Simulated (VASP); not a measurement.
# Mg (P6_3/mmc) in VASP: a series of runs

The runs below take Mg through relaxation of cell and atoms, single point, with PBEsol+D3(BJ).

Program: VASP 6.6.1. These are calculated values, not measurements. Logs are shortened: lines on timing, memory, paths and dates and some standing lists are left out, and cuts for length are marked.

## 1. The cell of the first run

The structure is hexagonal, space group P6_3/mmc (No. 194). Conventional cell: a = 2.498 Å, b = 2.498 Å, c = 4.047 Å, α = 90.00°, β = 90.00°, γ = 120.00°. Within 3.3 Å of Mg (site symmetry -6m2) lie 12 Mg at 2.48 to 2.50 Å.

## 2. Relaxation of cell and atoms, PBEsol+D3(BJ), target pressure 100 GPa, at which the enthalpy is minimised

File INCAR:

```
ALGO     = Normal         # electronic algorithm
EDIFF    = 1E-7           # SCF threshold, eV
EDIFFG   = -0.004         # ionic threshold
ENCUT    = 600            # plane-wave cutoff, eV
GGA      = PS             # functional
GGA_COMPAT= False        
IBRION   = 2              # ionic algorithm
ISIF     = 3              # what is computed and relaxed
ISMEAR   = 0              # smearing method
IVDW     = 12             # dispersion correction
LASPH    = True           # aspherical terms in the spheres
LCHARG   = False          # write CHGCAR
LREAL    = False          # projectors in reciprocal space
LWAVE    = False          # write WAVECAR
NELM     = 120            # most SCF steps
NELMIN   = 4            
NSW      = 70             # ionic steps
PREC     = Accurate       # precision mode
PSTRESS  = 1000.0       
SIGMA    = 0.1            # smearing width, eV
```

File KPOINTS:

```
k-points
0
Gamma
  18 18 10
```

File POSCAR:

```
Mg
1.0
    2.4979064354      0.0000000000      0.0000000000
   -1.2489532177      2.1632504293      0.0000000000
    0.0000000000      0.0000000000      4.0468877546
Mg
2
Direct
    0.3333333333      0.6666666667      0.2500000000
    0.6666666667      0.3333333333      0.7500000000
```

Potentials or basis: VASP PAW PBE potentials, release 64 (Mg).

Command:

```bash
> cat potpaw_PBE.64/Mg/POTCAR > POTCAR
> mpirun -np 1 vasp_std > vasp.out
```

OUTCAR:

```text
EDIFF = 1E-7
   EDIFFG = -0.004
   ENCUT = 600
   GGA = PS
   IBRION = 2
   ISIF = 3
   ISMEAR = 0
   IVDW = 12
   LASPH = True
   LREAL = False
   NELM = 120
   NELMIN = 4
   NSW = 70
   PREC = Accurate
   PSTRESS = 1000.0
 IVDW          = 12

 ion  position               nearest neighbor table
   1  0.333  0.667  0.250-   2 2.48   2 2.48   2 2.48   2 2.48   2 2.48   2 2.48   2 3.52   2 3.52
                             2 3.52   2 3.52   2 3.52   2 3.52
   2  0.667  0.333  0.750-   1 2.48   1 2.48   1 2.48   1 2.48   1 2.48   1 2.48   1 3.52   1 3.52
                             1 3.52   1 3.52   1 3.52   1 3.52

  LATTYP: Found a hexagonal cell.
 ALAT       =     2.4979064354
 C/A-ratio  =     1.6201118253

  Lattice vectors:

 A1 = (   2.4979064354,   0.0000000000,   0.0000000000)
 A2 = (  -1.2489532177,   2.1632504293,   0.0000000000)
 A3 = (   0.0000000000,   0.0000000000,   4.0468877546)

Analysis of symmetry for initial positions (statically):
=====================================================================
 Subroutine PRICEL returns:
 Original cell was already a primitive cell.

 Routine SETGRP: Setting up the symmetry group for a
 hexagonal supercell.

 Subroutine GETGRP returns: Found 24 space group operations
 (whereof 12 operations were pure point group operations)
 out of a pool of 24 trial point group operations.

The static configuration has the point symmetry D_3d.
 The point group associated with its full space group is D_6h.

Analysis of symmetry for dynamics (positions and initial velocities):
=====================================================================
 Subroutine PRICEL returns:
 Original cell was already a primitive cell.

 Routine SETGRP: Setting up the symmetry group for a
 hexagonal supercell.

 Subroutine GETGRP returns: Found 24 space group operations
 (whereof 12 operations were pure point group operations)
 out of a pool of 24 trial point group operations.

The dynamic configuration has the point symmetry D_3d.
 The point group associated with its full space group is D_6h.

 Subroutine INISYM returns: Found 24 space group operations
 (whereof 12 operations are pure point group operations),
 and found     1 'primitive' translations

----------------------------------------------------------------------------------------

                                     Primitive cell

  volume of cell :      21.8678

  direct lattice vectors                    reciprocal lattice vectors
     2.497906435  0.000000000  0.000000000     0.400335251  0.231133665  0.000000000
    -1.248953218  2.163250429  0.000000000     0.000000000  0.462267330  0.000000000
     0.000000000  0.000000000  4.046887755     0.000000000  0.000000000  0.247103468

  length of vectors
     2.497906435  2.497906435  4.046887755     0.462267330  0.462267330  0.247103468

  position of ions in fractional coordinates (direct lattice)
     0.333333333  0.666666667  0.250000000
     0.666666667  0.333333333  0.750000000

  ion indices of the primitive-cell ions
   primitive index   ion index
                 1           1
                 2           2

----------------------------------------------------------------------------------------

 KPOINTS: k-points

Automatic generation of k-mesh.
 Grid dimensions read from file:
 generate k-points for:   18   18   10

 Generating k-lattice:

  Cartesian coordinates                     Fractional coordinates (reciprocal lattice)
     0.022240847  0.012840759  0.000000000     0.055555556  0.000000000  0.000000000
     0.000000000  0.025681518  0.000000000     0.000000000  0.055555556  0.000000000
     0.000000000  0.000000000  0.024710347     0.000000000  0.000000000  0.100000000

  Length of vectors
     0.025681518  0.025681518  0.024710347

  Shift w.r.t. Gamma in fractional coordinates (k-lattice)
     0.000000000  0.000000000  0.000000000

 Subroutine IBZKPT returns following result:
 ===========================================

 Found    222 irreducible k-points:

 Following reciprocal coordinates:
            Coordinates               Weight
  0.000000  0.000000  0.000000      1.000000
  0.055556  0.000000  0.000000      6.000000
  0.111111  0.000000  0.000000      6.000000
  0.166667 -0.000000  0.000000      6.000000
  0.222222  0.000000  0.000000      6.000000
  0.277778 -0.000000  0.000000      6.000000
[... 16 lines left out ...]
  0.333333  0.111111  0.000000     12.000000
  0.388889  0.111111  0.000000     12.000000
 [... further k-points ...]
   k-points           NKPTS =    222   k-points in BZ     NKDIM =    222   number of bands    NBANDS=      6
   number of dos      NEDOS =    301   number of ions     NIONS =      2
   total plane-waves  NPLWV =  12800
   dimension x,y,z NGX =    20 NGY =   20 NGZ =   32
   dimension x,y,z NGXF=    40 NGYF=   40 NGZF=   64
   ions per type =               2
   NGX,Y,Z   is equivalent  to a cutoff of  13.31, 13.31, 13.15 a.u.
   NGXF,Y,Z  is equivalent  to a cutoff of  26.62, 26.62, 26.29 a.u.
 SYSTEM =  unknown system
   PREC   = accura    normal or accurate (medium, high low for compatibility)
   ISTART =      0    job   : 0-new  1-cont  2-samecut
   ICHARG =      2    charge: 1-file 2-atom 10-const
   ISPIN  =      1    spin polarized calculation?
   LNONCOLLINEAR =      F non collinear calculations
   LSORBIT =      F    spin-orbit coupling
   LASPH  =      T    aspherical Exc in radial PAW
   ENCUT  =  600.0 eV  44.10 Ry    6.64 a.u.   4.99  4.99  8.08*2*pi/ulx,y,z
   NELM   =    120;   NELMIN=  4; NELMDL= -5     # of ELM steps
   EDIFF  = 0.1E-06   stopping-criterion for ELM
   LREAL  =      F    real-space projection
   EDIFFG = -.4E-02   stopping-criterion for IOM
   NSW    =     70    number of steps for IOM
   IBRION =      2    ionic relax: 0-MD 1-quasi-New 2-CG
   NFREE  =      1    steps in history (QN), initial steepest desc. (CG)
   ISIF   =      3    stress and relaxation
   ISYM   =      2    0-nonsym 1-usesym 2-fastsym
   POTIM  = 0.5000    time-step for ionic-motion
   TEBEG  =    0.0;   TEEND  =   0.0 temperature during run
   PSTRESS= 1000.0 pullay stress
   NELECT =       4.0000    total number of electrons
   NUPDOWN=      -1.0000    fix difference up-down
   EMIN   =  10.00;   EMAX   =-10.00  energy-range for DOS
   EFERMI =   0.00;   METHOD = LEGACY
   ISMEAR =     0;   SIGMA  =   0.10  broadening in eV -4-tet -1-fermi 0-gaus
   EFERMI_NEDOS =   21; number of points for ismear=-14 and -15
   IALGO  =     38    algorithm
   IMIX   =      4    mixing-type and parameters
     AMIX     =   0.40;   BMIX     =  1.00
     AMIX_MAG =   1.60;   BMIX_MAG =  1.00
  volume/ion in A,a.u.               =      10.93        73.79
  Fermi-wavevector in a.u.,A,eV,Ry     =   0.929309  1.756139 11.750197  0.863615
  Thomas-Fermi vector in A             =   2.055578
   LORBIT       =      0    0 simple, 1 ext, 2 COOP (PROOUT), +10 PAW based schemes
   GGA     = PS    functional components
   LHFCALC =     F    Hartree Fock is set to
   AEXX    =    0.0000 exact exchange contribution
   IVDW    =    12    specifies the selected vdW correction
   LEPSILON=     F    determine dielectric tensor
   LRPA    =     F    only Hartree local field effects (RPA)
 conjugate gradient relaxation of ions
 non-spin polarized calculation
 Gauss-broadening in eV      SIGMA  =   0.10
  energy-cutoff  :      600.00
  volume of cell :       21.87
 maximum number of plane-waves:       756
 NGX is ok and might be reduce to    20

--------------------------------------- Ionic step        1  -------------------------------------------

 number of electron       4.0000000 magnetization

 Free energy of the ion-electron system (eV)
  ---------------------------------------------------
  ext. energy  EPLUGINS =         0.00000000
  ---------------------------------------------------
  free energy    TOTEN  =         0.98475358 eV

  energy without entropy =        0.98716923  energy(sigma->0) =        0.98596141

------------------------ aborting loop because EDIFF is reached ----------------------------------------

 Edisp (eV)   -1.11629

 E8    (eV) :    -0.7416

  FORCE on cell =-STRESS in cart. coord.  units (eV):
  Direction    XX          YY          ZZ          XY          YZ          ZX
  --------------------------------------------------------------------------------------
  -------------------------------------------------------------------------------------
  Total      14.07348    14.07348    14.08014     0.00000     0.00000     0.00000
  in kB    1031.11710  1031.11710  1031.60493     0.00000     0.00000     0.00000
  external pressure =       31.28 kB  Pullay stress =     1000.00 kB
[... 65 lines left out ...]
  enthalpy is  TOTEN    =        13.5264787046 eV   P V=       14.0747975618

--------------------------------------- Ionic step        3  -------------------------------------------

 number of electron       4.0000000 magnetization

 Free energy of the ion-electron system (eV)
  ---------------------------------------------------
  ext. energy  EPLUGINS =         0.00000000
  ---------------------------------------------------
  free energy    TOTEN  =         0.84893120 eV

  energy without entropy =        0.85135280  energy(sigma->0) =        0.85014200

 E-fermi :   7.8606     XC(G=0): -11.2064

 val. band max:        7.8004088828   @ k =   0.3889   0.0000   0.0000
 cond. band min:       7.8734676310   @ k =   0.2222   0.2222   0.1000
 fundamental gap:      0.0730587482
 Fermi energy:         7.8605750980

 k-point     1 :       0.0000    0.0000    0.0000
  band No.  band energies     occupation
      1      -2.8082      2.00000
      2       5.0282      2.00000
      3       6.6075      2.00000
      4      23.5554      0.00000
      5      23.5554      0.00000
      6      24.6258      0.00000

 k-point     2 :       0.0556    0.0000    0.0000
  band No.  band energies     occupation
      1      -2.7077      2.00000
      2       5.1039      2.00000
      3       6.6985      2.00000
      4      21.8266      0.00000
      5      23.1758      0.00000
      6      24.4847      0.00000
[... 190 lines left out ...]
 k-point    24 :       0.3889    0.1111    0.0000
  band No.  band energies     occupation
      1       3.4412      2.00000
      2       6.5357      2.00000
      3      10.2144      0.00000
      4      11.7668      0.00000
      5      13.3861      0.00000
      6      14.3674      0.00000

 [... further k-points ...]

------------------------ aborting loop because EDIFF is reached ----------------------------------------

 Edisp (eV)   -1.10619

 E8    (eV) :    -0.7349

  FORCE on cell =-STRESS in cart. coord.  units (eV):
  Direction    XX          YY          ZZ          XY          YZ          ZX
  --------------------------------------------------------------------------------------
  -------------------------------------------------------------------------------------
  Total      13.77199    13.77199    13.76895    -0.00000     0.00000    -0.00000
  in kB     999.95690   999.95690   999.73577    -0.00000     0.00000    -0.00000
  external pressure =       -0.12 kB  Pullay stress =     1000.00 kB
[... 17 lines left out ...]
  FREE ENERGIE OF THE ION-ELECTRON SYSTEM (eV)
  ---------------------------------------------------
  free  energy   TOTEN  =        -0.2572538447 eV

  energy  without entropy=       -0.2548322377  energy(sigma->0) =       -0.25604304

  enthalpy is  TOTEN    =        13.5153311814 eV   P V=       13.7725850261

 reached required accuracy - stopping structural energy minimisation
```

It took 38 s on 1 thread of Intel Xeon (Emerald Rapids), shared host; peak memory 0.18 GiB.

Results:

```
Free energy                                                : -0.2573 eV
Relaxed volume                                             : 11.03 Å³/atom
Relaxed cell                                               : a = 2.505 Å, b = 2.505 Å, c = 4.059 Å, α = 90.00°, β = 90.00°, γ = 120.00°
Space group after relaxing (to 0.1 Å)                      : P6_3/mmc (No. 194)
Energy change on relaxing (the run minimises the enthalpy) : -62.9 meV/atom
Ionic steps                                                : 3
Pressure after relaxing                                    : 100.0 GPa
Band gap on the k mesh                                     : zero (bands 2 and 3 overlap by 2.22 eV)
Dispersion energy per atom                                 : -0.553 eV
```

Step by step:
```tsv
step	energy change (eV)	largest force (eV/Å)	pressure (GPa)	volume (Å³)
1	0.0000	0.0000	103.13	21.87
2	-0.4168	0.0000	92.75	22.55
3	-0.1257	0.0000	99.99	22.07
```

Final structure:
```yaml
crystal:
  lattice:
    - [2.50540, 0.00000, 0.00000]
    - [-1.25270, 2.16974, 0.00000]
    - [0.00000, 0.00000, 4.05921]
  atoms:
    - { symbol: Mg, position: [0.33333, 0.66667, 0.25000] }
    - { symbol: Mg, position: [0.66667, 0.33333, 0.75000] }
```

Caveat: the cell is relaxed towards a set pressure, so the run minimises the enthalpy, not the energy; the PAW data sets were made with another functional, which shifts forces and pressure a little.

(Part 1 of 2 ends here.)

The gap in the log of VASP goes by the Fermi energy; the results here count the filled bands.